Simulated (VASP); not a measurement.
# Al in VASP: single point with PBE

Aim: the single point of Al with PBE.

Program: VASP 6.6.1. These are calculated values, not measurements. Logs are shortened: lines on timing, memory, paths and dates and some standing lists are left out, and cuts for length are marked.

## 1. The cell of the first run

The cell holds a slab with vacuum, 4 atoms: a = 2.936 Å, b = 2.936 Å, c = 28.569 Å, α = 90.00°, β = 90.00°, γ = 120.00°.

## 2. Single point, PBE

File INCAR:

```
PREC = Accurate
ENCUT = 400
EDIFF = 1E-6
ISMEAR = 1
SIGMA = 0.1
LREAL = F
LASPH = T
NELM = 120
ALGO = Normal
ISIF = 2
LWAVE = F
LCHARG = T
LDIPOL = T
IDIPOL = 3
DIPOL = 0.5 0.5 0.666
GGA = PE
LELF = T
LVHAR = T
LVACPOTAV = T
NBANDS = 14
GGA_COMPAT = F
NELMDL = -8
```

File KPOINTS:

```
Automatic mesh
0
Gamma
  15 15 1
```

File POSCAR:

```
Al
1.0
    2.9361876875      0.0000000000      0.0000000000
   -1.4680938438      2.5428131277      0.0000000000
    0.0000000000      0.0000000000     28.5689838006
Al
4
Direct
    0.6666666667      0.3333333333      0.5474231281
    0.3333333333      0.6666666667      0.6269269454
    0.0000000000      1.0000000000      0.7054518363
    0.6666666667      0.3333333333      0.7849111706
```

Potentials or basis: VASP PAW PBE potentials, release 64 (Al).

On the command line:

```bash
cat potpaw_PBE.64/Al/POTCAR > POTCAR
mpirun -np 1 vasp_std > vasp.out
```

OUTCAR:

```text
PREC = Accurate
   ENCUT = 400
   EDIFF = 1E-6
   ISMEAR = 1
   LREAL = F
   LASPH = T
   NELM = 120
   ISIF = 2
   GGA = PE
   NELMDL = -8

 ion  position               nearest neighbor table
   1  0.667  0.333  0.547-   2 2.83   2 2.83   2 2.83
   2  0.333  0.667  0.627-   3 2.81   3 2.81   3 2.81   1 2.83   1 2.83   1 2.83
   3  0.000  0.000  0.705-   2 2.81   2 2.81   2 2.81   4 2.83   4 2.83   4 2.83
   4  0.667  0.333  0.785-   3 2.83   3 2.83   3 2.83

  LATTYP: Found a hexagonal cell.
 ALAT       =     2.9361876875
 C/A-ratio  =     9.7299583137

  Lattice vectors:

 A1 = (   2.9361876875,   0.0000000000,   0.0000000000)
 A2 = (  -1.4680938438,   2.5428131277,   0.0000000000)
 A3 = (   0.0000000000,   0.0000000000,  28.5689838006)

Analysis of symmetry for initial positions (statically):
=====================================================================
 Subroutine PRICEL returns:
 Original cell was already a primitive cell.

 Routine SETGRP: Setting up the symmetry group for a
 hexagonal supercell.

 Subroutine GETGRP returns: Found  6 space group operations
 (whereof  6 operations were pure point group operations)
 out of a pool of 24 trial point group operations.

The static configuration has the point symmetry C_3v.

Analysis of symmetry for dynamics (positions and initial velocities):
=====================================================================
 Subroutine PRICEL returns:
 Original cell was already a primitive cell.

 Routine SETGRP: Setting up the symmetry group for a
 hexagonal supercell.

 Subroutine GETGRP returns: Found  6 space group operations
 (whereof  6 operations were pure point group operations)
 out of a pool of 24 trial point group operations.

The dynamic configuration has the point symmetry C_3v.

 Subroutine INISYM returns: Found  6 space group operations
 (whereof  6 operations are pure point group operations),
 and found     1 'primitive' translations

----------------------------------------------------------------------------------------

                                     Primitive cell

  volume of cell :     213.3011

  direct lattice vectors                    reciprocal lattice vectors
     2.936187687  0.000000000  0.000000000     0.340577683  0.196632617  0.000000000
    -1.468093844  2.542813128  0.000000000     0.000000000  0.393265234  0.000000000
[... 106 lines left out ...]
   IALGO  =     38    algorithm
   IMIX   =      4    mixing-type and parameters
     AMIX     =   0.40;   BMIX     =  1.00
     AMIX_MAG =   1.60;   BMIX_MAG =  1.00
  volume/ion in A,a.u.               =      53.33       359.86
  Fermi-wavevector in a.u.,A,eV,Ry     =   0.627294  1.185413  5.353856  0.393497
  Thomas-Fermi vector in A             =   1.688843
   LORBIT       =      0    0 simple, 1 ext, 2 COOP (PROOUT), +10 PAW based schemes
   GGA     = PE    functional components
   LHFCALC =     F    Hartree Fock is set to
   AEXX    =    0.0000 exact exchange contribution
   IVDW    =     0    specifies the selected vdW correction
   LEPSILON=     F    determine dielectric tensor
   LRPA    =     F    only Hartree local field effects (RPA)
 non-spin polarized calculation
 Methfessel and Paxton  Order N= 1 SIGMA  =   0.10
  energy-cutoff  :      400.00
  volume of cell :      213.30
 maximum number of plane-waves:      3898
 NGX is ok and might be reduce to    20

 dipolmoment           0.000000      0.000000     -0.000034 electrons x Angstroem

 number of electron      12.0000000 magnetization

 dipolmoment           0.000000      0.000000      0.000024 electrons x Angstroem

 Free energy of the ion-electron system (eV)
  ---------------------------------------------------
  ext. energy  EPLUGINS =         0.00000000
  ---------------------------------------------------
  free energy    TOTEN  =       -14.13372259 eV

  energy without entropy =      -14.13243456  energy(sigma->0) =      -14.13329325

 E-fermi :  -0.1666     XC(G=0):  -3.8545

 val. band max:       -0.1949642955   @ k =   0.2667   0.2000   0.0000
 cond. band min:      -0.1660200971   @ k =   0.3333   0.0667   0.0000
 fundamental gap:      0.0289441984
 Fermi energy:        -0.1666120784

 k-point     1 :       0.0000    0.0000    0.0000
  band No.  band energies     occupation
      1     -10.8089      2.00000
      2      -9.6597      2.00000
      3      -7.9522      2.00000
      4      -5.5647      2.00000
      5      -3.1973      2.00000
      6      -0.1622      0.92526
      7       2.2746      0.00000
      8       3.4496      0.00000
      9       3.7427      0.00000
     10       4.4427      0.00000
     11       4.5749      0.00000
     12       5.9616      0.00000
     13       6.0647      0.00000
     14       7.9741      0.00000
[... 377 lines left out ...]
      1      -4.5623      2.00000
      2      -4.5412      2.00000
      3      -3.4916      2.00000
      4      -3.4362      2.00000
      5      -2.0062      2.00000
      6      -1.4945      2.00000
      7      -0.3292      2.04372
      8       0.2588     -0.00000
      9       0.9045     -0.00000
     10       1.1992     -0.00000
     11       2.4897      0.00000
     12       2.7957      0.00000
     13       3.1224      0.00000
     14       4.8437      0.00000

 [... further k-points ...]

------------------------ aborting loop because EDIFF is reached ----------------------------------------

  FORCE on cell =-STRESS in cart. coord.  units (eV):
  Direction    XX          YY          ZZ          XY          YZ          ZX
  --------------------------------------------------------------------------------------
  -------------------------------------------------------------------------------------
  Total       -2.1081313     -2.1081313     -0.0175494      0.0000000     -0.0000000      0.0000000
  in kB      -15.8348950    -15.8348950     -0.1318198      0.0000000     -0.0000000      0.0000000
  external PRESSURE =     -10.6005366 kB  Pullay stress =       0.0000000 kB

 VOLUME and BASIS-vectors are now :
 -----------------------------------------------------------------------------
  energy-cutoff  :      400.00
  volume of cell :      213.30
      direct lattice vectors                 reciprocal lattice vectors
     2.936187687  0.000000000  0.000000000     0.340577683  0.196632617  0.000000000
    -1.468093844  2.542813128  0.000000000     0.000000000  0.393265234  0.000000000
     0.000000000  0.000000000 28.568983801     0.000000000  0.000000000  0.035002995

 POSITION                                       TOTAL-FORCE (eV/Angst)
 -----------------------------------------------------------------------------------
      1.46809      0.84760     15.63932         0.000000     -0.000000      0.001668
     -0.00000      1.69521     17.91067         0.000000      0.000000      0.002475
      0.00000      0.00000     20.15404        -0.000000     -0.000000     -0.006392
      1.46809      0.84760     22.42411         0.000000      0.000000      0.002250
 -----------------------------------------------------------------------------------
    total drift:                               -0.000000      0.000000      0.000009

  FREE ENERGIE OF THE ION-ELECTRON SYSTEM (eV)
  ---------------------------------------------------
  free  energy   TOTEN  =       -14.1337225937 eV

  energy  without entropy=      -14.1324345629  energy(sigma->0) =      -14.13329325

 vacuum level on the upper side and lower side of the slab         3.742         3.741
```

OSZICAR:

```text
N       E                     dE             d eps       ncg     rms          rms(c)
DAV:   1     0.259824393130E+02    0.25982E+02   -0.32810E+03   756   0.482E+02
DAV:   2    -0.133540090818E+02   -0.39336E+02   -0.36888E+02  1110   0.915E+01
DAV:   3    -0.147080647922E+02   -0.13541E+01   -0.13340E+01   992   0.172E+01
DAV:   4    -0.147571366457E+02   -0.49072E-01   -0.49055E-01  1158   0.409E+00
[... 18 lines left out ...]
DAV:  23    -0.141337069775E+02   -0.10295E-04   -0.34682E-07   818   0.197E-03    0.413E-04
DAV:  24    -0.141337191464E+02   -0.12169E-04   -0.81621E-07   740   0.205E-03    0.220E-04
DAV:  25    -0.141337210394E+02   -0.18931E-05   -0.71778E-08   780   0.716E-04    0.154E-04
DAV:  26    -0.141337223424E+02   -0.13030E-05   -0.60746E-08   690   0.562E-04    0.815E-05
DAV:  27    -0.141337225937E+02   -0.25122E-06   -0.29759E-09   686   0.192E-04
   1 F= -.14133723E+02 E0= -.14133293E+02  d E =-.128803E-02
```

Run time: 92 s. Hardware: 1 thread of Intel Xeon 8481C, shared host; peak memory 0.27 GiB.

Results:

```
Free energy            : -14.1337 eV
Largest force          : 0.006 eV/Å
Band gap on the k mesh : zero (bands 6 and 7 overlap by 1.91 eV)
```

Forces in eV/Å, atoms in the order of the input:
```
Al   0.000  0.000  0.002
Al   0.000  0.000  0.002
Al   0.000  0.000 -0.006
Al   0.000  0.000  0.002
```

The gap in the log of VASP goes by the Fermi energy; the results here count the filled bands.